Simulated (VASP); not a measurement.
Here is a VASP 6.6.1 calculation.

Contents of INCAR:

```
  PREC = Accurate
  ENCUT = 600
  EDIFF = 1E-6
  ISMEAR = 0
  SIGMA = 0.2
  LREAL = F
  LASPH = T
  NELM = 120
  ALGO = Normal
  ISIF = 2
  LWAVE = F
  LCHARG = F
  GGA = PE
  NBANDS = 14
  GGA_COMPAT = F
```

File KPOINTS:

```
regular mesh
0
Gamma
  14 14 8
```

The input POSCAR:

```
Re
1.0
    2.7608000000      0.0000000000      0.0000000000
   -1.3804000000      2.3909230000      0.0000000000
    0.0000000000      0.0000000000      4.4582000000
Re
2
Direct
    0.3333333333      0.6666666667      0.2500000000
    0.6666666667      0.3333333333      0.7500000000
```

Potentials or basis: VASP PAW PBE potentials, release 64 (Re).

Launch:

```console
$ cat potpaw_PBE.64/Re/POTCAR > POTCAR
$ mpirun -np 1 vasp_std > vasp.out
```

Question: Predict the band gap on the k mesh.

Answer: Zero (bands 7 and 8 overlap by 3.27 eV).

Question: Estimate the pressure.

Answer: 5.8 GPa.

Stress tensor (GPa, compression positive):
```
5.71 0.00 0.00
0.00 5.71 0.00
0.00 0.00 6.12
```

Caveat: the cell stands under pressure; spin-orbit coupling is left out, which moves the levels of the heavy elements.

The PBE single point behind this (2 atoms in its input) took 33 s of wall time on one MPI rank of Intel Xeon 8481C. The host was shared with other jobs.
